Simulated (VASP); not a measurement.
# AlNi2 (P-6m2) in VASP: notebook, part 2 of 2

VASP 6.6.1.

## 3. Relaxation of cell and atoms, PBE

Input file INCAR:

```
PREC = Accurate ; ENCUT = 600
EDIFF = 1E-7 ; ISMEAR = 0
SIGMA = 0.1 ; LREAL = F
LASPH = T ; NELM = 120
ALGO = Normal ; ISIF = 3
LWAVE = F ; LCHARG = F
GGA = PE ; IBRION = 2
NSW = 90 ; EDIFFG = -0.04
GGA_COMPAT = F ; NELMIN = 4
```

Input file KPOINTS:

```
Automatic mesh
0
Gamma
  6 6 4
```

Input file POSCAR:

```
AlNi2
1.0
    2.6262006005      0.0000000000      0.0000000000
   -1.3131003003      2.2743564355      0.0000000000
    0.0000000000      0.0000000000      6.2391539620
Al Ni
1 2
Direct
    0.0000000000      0.0000000000      0.0000000000
    0.3333333333      0.6666666667      0.6906363956
    0.3333333333      0.6666666667      0.3093636044
```

Potentials or basis: VASP PAW PBE potentials, release 64 (Al, Ni).

Run with:

```bash
$ cat potpaw_PBE.64/Al/POTCAR potpaw_PBE.64/Ni/POTCAR > POTCAR
$ mpirun -np 1 vasp_std > vasp.out
```

OUTCAR:

```text
PREC = Accurate
   ENCUT = 600
   EDIFF = 1E-7
   ISMEAR = 0
   LREAL = F
   LASPH = T
   NELM = 120
   ISIF = 3
   GGA = PE
   IBRION = 2
   NSW = 90
   EDIFFG = -0.04
   NELMIN = 4

 ion  position               nearest neighbor table
   1  0.000  0.000  0.000-   2 2.45   3 2.45   2 2.45   3 2.45   2 2.45   3 2.45
   2  0.333  0.667  0.691-   3 2.38   1 2.45   1 2.45   1 2.45
   3  0.333  0.667  0.309-   2 2.38   1 2.45   1 2.45   1 2.45

  LATTYP: Found a hexagonal cell.
 ALAT       =     2.6262006005
 C/A-ratio  =     2.3757339637

  Lattice vectors:

 A1 = (   2.6262006005,   0.0000000000,   0.0000000000)
 A2 = (  -1.3131003003,   2.2743564355,   0.0000000000)
 A3 = (   0.0000000000,   0.0000000000,   6.2391539620)

Analysis of symmetry for initial positions (statically):
=====================================================================
 Subroutine PRICEL returns:
 Original cell was already a primitive cell.

 Routine SETGRP: Setting up the symmetry group for a
 hexagonal supercell.

 Subroutine GETGRP returns: Found 12 space group operations
 (whereof 12 operations were pure point group operations)
 out of a pool of 24 trial point group operations.

The static configuration has the point symmetry D_3h.

Analysis of symmetry for dynamics (positions and initial velocities):
=====================================================================
 Subroutine PRICEL returns:
 Original cell was already a primitive cell.

 Routine SETGRP: Setting up the symmetry group for a
 hexagonal supercell.

 Subroutine GETGRP returns: Found 12 space group operations
 (whereof 12 operations were pure point group operations)
 out of a pool of 24 trial point group operations.

The dynamic configuration has the point symmetry D_3h.

 Subroutine INISYM returns: Found 12 space group operations
 (whereof 12 operations are pure point group operations),
 and found     1 'primitive' translations

[... 104 lines left out ...]
   NUPDOWN=      -1.0000    fix difference up-down
   EMIN   =  10.00;   EMAX   =-10.00  energy-range for DOS
   EFERMI =   0.00;   METHOD = LEGACY
   ISMEAR =     0;   SIGMA  =   0.10  broadening in eV -4-tet -1-fermi 0-gaus
   EFERMI_NEDOS =   21; number of points for ismear=-14 and -15
   IALGO  =     38    algorithm
   IMIX   =      4    mixing-type and parameters
     AMIX     =   0.40;   BMIX     =  1.00
     AMIX_MAG =   1.60;   BMIX_MAG =  1.00
  volume/ion in A,a.u.               =      12.42        83.83
  Fermi-wavevector in a.u.,A,eV,Ry     =   1.393842  2.633979 26.433320  1.942794
  Thomas-Fermi vector in A             =   2.517449
   LORBIT       =      0    0 simple, 1 ext, 2 COOP (PROOUT), +10 PAW based schemes
   GGA     = PE    functional components
   LHFCALC =     F    Hartree Fock is set to
   AEXX    =    0.0000 exact exchange contribution
   IVDW    =     0    specifies the selected vdW correction
   LEPSILON=     F    determine dielectric tensor
   LRPA    =     F    only Hartree local field effects (RPA)
 conjugate gradient relaxation of ions
 non-spin polarized calculation
 Gauss-broadening in eV      SIGMA  =   0.10
  energy-cutoff  :      600.00
  volume of cell :       37.27
 maximum number of plane-waves:      1258
 NGX is ok and might be reduce to    24
   NGX = 11   NGY = 11   NGZ = 25

--------------------------------------- Ionic step        1  -------------------------------------------

 number of electron      22.9999985 magnetization

 Free energy of the ion-electron system (eV)
  ---------------------------------------------------
  ext. energy  EPLUGINS =         0.00000000
  ---------------------------------------------------
  free energy    TOTEN  =       -15.04063844 eV

  energy without entropy =      -15.02740412  energy(sigma->0) =      -15.03402128

------------------------ aborting loop because EDIFF is reached ----------------------------------------

  FORCE on cell =-STRESS in cart. coord.  units (eV):
  Direction    XX          YY          ZZ          XY          YZ          ZX
  --------------------------------------------------------------------------------------
  -------------------------------------------------------------------------------------
  Total        0.1717109      0.1717109     -0.5071497     -0.0000000     -0.0000000      0.0000000
  in kB        7.3823768      7.3823768    -21.8039216     -0.0000000     -0.0000000      0.0000000
  external PRESSURE =      -2.3463893 kB  Pullay stress =       0.0000000 kB
[... 98 lines left out ...]
--------------------------------------- Ionic step        4  -------------------------------------------

 number of electron      22.9999997 magnetization

 Free energy of the ion-electron system (eV)
  ---------------------------------------------------
  ext. energy  EPLUGINS =         0.00000000
  ---------------------------------------------------
  free energy    TOTEN  =       -15.04463730 eV

  energy without entropy =      -15.03277440  energy(sigma->0) =      -15.03870585

 E-fermi :   8.5393     XC(G=0): -12.0085

 val. band max:        8.4606324798   @ k =   0.5000   0.0000   0.0000
 cond. band min:       8.5939385379   @ k =   0.3333   0.1667   0.2500
 fundamental gap:      0.1333060581
 Fermi energy:         8.5392633632

 k-point     1 :       0.0000    0.0000    0.0000
  band No.  band energies     occupation
      1      -2.1433      2.00000
      2       2.5825      2.00000
      3       3.5941      2.00000
      4       6.0244      2.00000
      5       6.7233      2.00000
      6       7.0383      2.00000
      7       7.0383      2.00000
      8       7.1715      2.00000
      9       7.1715      2.00000
     10       7.4768      2.00000
     11       7.4768      2.00000
     12       7.9803      2.00000
     13       7.9803      2.00000
     14      15.5644      0.00000
[... 389 lines left out ...]
  FREE ENERGIE OF THE ION-ELECTRON SYSTEM (eV)
  ---------------------------------------------------
  free  energy   TOTEN  =       -15.0446373002 eV

  energy  without entropy=      -15.0327743997  energy(sigma->0) =      -15.03870585

 reached required accuracy - stopping structural energy minimisation
```

Wall time 66 s (1 thread of AMD EPYC 7R13, shared host); peak memory 0.15 GiB.

What came out:

```yaml
Free_energy: -15.0446 eV
Relaxed_volume: 12.45 Å³/atom
Relaxed_cell: a = 2.639 Å, b = 2.639 Å, c = 6.193 Å, α = 90.00°, β = 90.00°, γ = 120.00°
Space_group_after_relaxing_to_0.1_Å: P-6m2 (No. 187)
Energy_gained_by_relaxing: 1.3 meV/atom
Ionic_steps: 4
Pressure_after_relaxing: -0.2 GPa
Largest_force_after_relaxing: 0.019 eV/Å
Band_gap_on_the_k_mesh: zero (an odd number of electrons rules out a gap without spin polarisation)
```

Forces on the atoms (eV/Å):
```
Al   0.000  0.000  0.000
Ni   0.000  0.000  0.019
Ni   0.000  0.000 -0.019
```

Step by step:
```
step  energy change (eV)  largest force (eV/Å)  pressure (GPa)  volume (Å³)
   1              0.0000                0.1345           -0.23        37.27
   2             -0.0036                0.0496            0.46        37.17
   3             -0.0036                0.0442            0.51        37.16
   4             -0.0040                0.0195           -0.18        37.36
```

Final structure:
```xyz
3
Lattice="2.6394 0.0000 0.0000 -1.3197 2.2858 0.0000 0.0000 0.0000 6.1931" Properties=species:S:1:pos:R:3 pbc="T T T"
Al    0.0000    0.0000    0.0000
Ni    0.0000    1.5239    4.2870
Ni    0.0000    1.5239    1.9061
```

Levels at points of the mesh, in eV from the Fermi level:
| k point | band 8 | band 9 | band 10 | band 11 | band 12 | band 13 | band 14 | band 15 |
| --- | --- | --- | --- | --- | --- | --- | --- | --- |
| (0.00, 0.00, 0.00) | -1.37 | -1.37 | -1.06 | -1.06 | -0.56 | -0.56 | 7.03 | 8.08 |
| (0.50, 0.00, 0.00) | -0.81 | -0.78 | -0.51 | -0.12 | -0.08 | 2.15 | 3.67 | 4.17 |
| (0.00, 0.00, 0.50) | -1.37 | -1.14 | -1.03 | -1.03 | -0.60 | -0.60 | 3.19 | 13.14 |
| (0.50, 0.00, 0.50) | -0.89 | -0.48 | -0.12 | -0.08 | 0.30 | 0.76 | 3.44 | 5.48 |

Caveat: the k points lie up to 0.46 Å⁻¹ apart in the final cell, too coarse for converged energies and pressures of a metal.

## 4. Single point, PBE, collinear spin, antiferromagnetic start

Input file INCAR:

```
SYSTEM = AlNi2
PREC = Accurate ; ENCUT = 600
EDIFF = 1E-6 ; ISMEAR = 0
SIGMA = 0.1 ; LREAL = .False.
LASPH = .True. ; NELM = 200
ALGO = Normal ; ISIF = 2
LWAVE = .False. ; LCHARG = .True.
ISPIN = 2 ; MAGMOM = 0 -2 2
LORBIT = 11 ; LMAXMIX = 4
GGA = PE ; LELF = .True.
LVHAR = .True. ; NBANDS = 22
GGA_COMPAT = .False.
```

Input file KPOINTS:

```
regular mesh
0
Gamma
  12 12 2
  0 0 0
```

Input file POSCAR:

```
AlNi2
1.0
    2.6262006005      0.0000000034      0.0000000000
   -1.3131003032      2.2743564338      0.0000000000
    0.0000000000      0.0000000000      6.2391539620
Al Ni
1 2
Direct
    0.0000000000      0.0000000000      0.0000000020
    0.3333333333      0.6666666667      0.6906363976
    0.3333333333      0.6666666667      0.3093636004
```

Run with:

```bash
$ cat potpaw_PBE.64/Al/POTCAR potpaw_PBE.64/Ni/POTCAR > POTCAR
$ mpirun -np 1 vasp_std > vasp.out
```

It took 3.2 min on 1 thread of AMD EPYC 7R13, shared host; peak memory 0.2 GiB.

It converged, with:

```yaml
Free_energy: -14.9871 eV
Pressure: 0.1 GPa
Largest_force: 0.012 eV/Å
Net_moment: 0.00 μB per cell
Valence_electrons_inside_the_program's_atomic_spheres: Al 0.86; Ni 9.26
```

Forces in eV/Å, atoms in the order of the input:
```
Al   0.000  0.000  0.000
Ni   0.000  0.000 -0.012
Ni   0.000  0.000  0.012
```

Stress tensor (GPa, compression positive):
```
 0.23  0.00  0.00
 0.00  0.23  0.00
 0.00  0.00 -0.07
```

Levels at points of the mesh, in eV from the Fermi level:
Spin up:
| k point | band 8 | band 9 | band 10 | band 11 | band 12 | band 13 | band 14 | band 15 | band 16 | band 17 |
| --- | --- | --- | --- | --- | --- | --- | --- | --- | --- | --- |
| (0.00, 0.00, 0.00) | -1.34 | -1.34 | -0.94 | -0.94 | -0.44 | -0.44 | 6.82 | 8.00 | 14.71 | 14.71 |
| (0.50, 0.00, 0.00) | -0.70 | -0.67 | -0.43 | -0.08 | -0.03 | 2.23 | 3.76 | 4.16 | 4.50 | 9.78 |
| (0.00, 0.00, 0.50) | -1.35 | -1.20 | -0.91 | -0.91 | -0.48 | -0.48 | 3.13 | 12.99 | 14.82 | 14.82 |
| (0.50, 0.00, 0.50) | -0.76 | -0.41 | -0.08 | -0.03 | 0.37 | 0.86 | 3.56 | 5.54 | 6.14 | 9.63 |
Spin down:
```tsv
k point	band 8	band 9	band 10	band 11	band 12	band 13	band 14	band 15	band 16	band 17
(0.00, 0.00, 0.00)	-1.34	-1.34	-0.94	-0.94	-0.44	-0.44	6.82	8.00	14.71	14.71
(0.50, 0.00, 0.00)	-0.70	-0.67	-0.43	-0.08	-0.03	2.23	3.76	4.16	4.50	9.78
(0.00, 0.00, 0.50)	-1.35	-1.20	-0.91	-0.91	-0.48	-0.48	3.13	12.99	14.82	14.82
(0.50, 0.00, 0.50)	-0.76	-0.41	-0.08	-0.03	0.37	0.86	3.56	5.54	6.14	9.63
```

Caveat: the k points lie up to 0.50 Å⁻¹ apart.

## 5. Single point, PBE

Input file INCAR:

```
SYSTEM = AlNi2
ALGO     = Normal         ! electronic algorithm
EDIFF    = 1E-6           ! SCF threshold, eV
ENCUT    = 600            ! plane-wave cutoff, eV
GGA      = PE             ! functional
GGA_COMPAT= .False.      
ISIF     = 2              ! what is computed and relaxed
ISMEAR   = 0              ! smearing method
LASPH    = .True.         ! aspherical terms in the spheres
LCHARG   = .False.        ! write CHGCAR
LREAL    = .False.        ! projectors in reciprocal space
LWAVE    = .False.        ! write WAVECAR
NBANDS   = 32             ! bands
NELM     = 120            ! most SCF steps
PREC     = Accurate       ! precision mode
SIGMA    = 0.2            ! smearing width, eV
```

Input file KPOINTS:

```
k-points
0
Gamma
  8 6 4
  0 0 0
```

Input file POSCAR:

```
AlNi2
1.0
    2.6457567717      0.0000000000      0.0000000000
    0.0000000001      4.5825851531      0.0000000000
    0.0000000000      0.0000000000      6.1717777227
Al Ni
2 4
Direct
    0.5000000000      0.5000000000      0.0000000000
    0.0000000000      0.0000000000      0.0000000000
    1.0000000000      0.3333333333      0.6923495059
    0.5000000000      0.8333333333      0.6923495059
    1.0000000000      0.3333333333      0.3076504941
    0.5000000000      0.8333333333      0.3076504941
```

Run with:

```bash
$ cat potpaw_PBE.64/Al/POTCAR potpaw_PBE.64/Ni/POTCAR > POTCAR
$ mpirun -np 1 vasp_std > vasp.out
```

It took 3.7 min on 1 thread of AMD EPYC 7R13, shared host; peak memory 0.27 GiB.

Results (log left out):

```yaml
Free_energy: -30.0531 eV
Pressure: 0.2 GPa
Largest_force: 0.022 eV/Å
Band_gap_on_the_k_mesh: zero (bands 23 and 24 overlap by 1.93 eV)
```

Forces in eV/Å, atoms in the order of the input:
```
Al   0.000 -0.002  0.000
Al   0.000 -0.002  0.000
Ni   0.000  0.001 -0.022
Ni   0.000  0.001 -0.022
Ni   0.000  0.001  0.022
Ni   0.000  0.001  0.022
```

Stress tensor (GPa, compression positive):
```
0.22 0.00 0.00
0.00 0.22 0.00
0.00 0.00 0.10
```

Levels at points of the mesh, in eV from the Fermi level:
| k point | band 22 | band 23 | band 24 | band 25 | band 26 | band 27 |
| --- | --- | --- | --- | --- | --- | --- |
| (0.00, 0.00, 0.00) | -0.62 | -0.56 | -0.19 | -0.14 | 2.10 | 3.61 |
| (0.50, 0.00, 0.00) | -0.37 | 1.21 | 1.21 | 1.65 | 1.65 | 2.66 |
| (0.00, 0.50, 0.00) | -0.82 | -0.69 | -0.69 | -0.58 | -0.58 | 5.67 |
| (0.50, 0.50, 0.00) | -0.19 | -0.14 | -0.14 | 2.10 | 2.10 | 3.61 |
| (0.00, 0.00, 0.50) | -0.57 | -0.19 | -0.14 | 0.26 | 0.71 | 3.21 |
| (0.50, 0.00, 0.50) | 0.24 | 0.76 | 0.76 | 2.46 | 2.46 | 3.85 |
| (0.00, 0.50, 0.50) | -0.91 | -0.72 | -0.72 | 1.92 | 1.92 | 3.72 |
| (0.50, 0.50, 0.50) | -0.14 | 0.26 | 0.26 | 0.71 | 0.71 | 3.36 |

Spin polarisation is off, so any magnetic state and its effect on volume and gap are missing.

## 6. Overview

| task | cell | k mesh | smearing | gap on the mesh (eV) | pressure (GPa) | largest force (eV/Å) |
| --- | --- | --- | --- | --- | --- | --- |
| single point | a = 2.636, b = 2.636, c = 6.192 Å, angles 90.0, 90.0, 120.0°, 3 atoms, atomic positions A | 6 × 6 × 4 | gaussian 0.1 eV | none | 0.2 | 0.02 |
| relaxation of cell and atoms | relaxed from a = 2.626, b = 2.626, c = 6.239 Å, angles 90.0, 90.0, 120.0°, 3 atoms, atomic positions B | 6 × 6 × 4 | gaussian 0.1 eV | none | -0.2 | 0.02 |
| single point | a = 2.646, b = 4.583, c = 6.172 Å, 6 atoms, atomic positions C | 8 × 6 × 4 | gaussian 0.2 eV | none | 0.2 | 0.02 |

Alike in all rows: level PBE; potentials or basis VASP PAW PBE potentials, release 64 (Al, Ni); no spin polarisation; cutoff (eV) 600.

Caveats: some runs use coarse meshes.

Absolute energies hang on the potentials; compare differences alone.
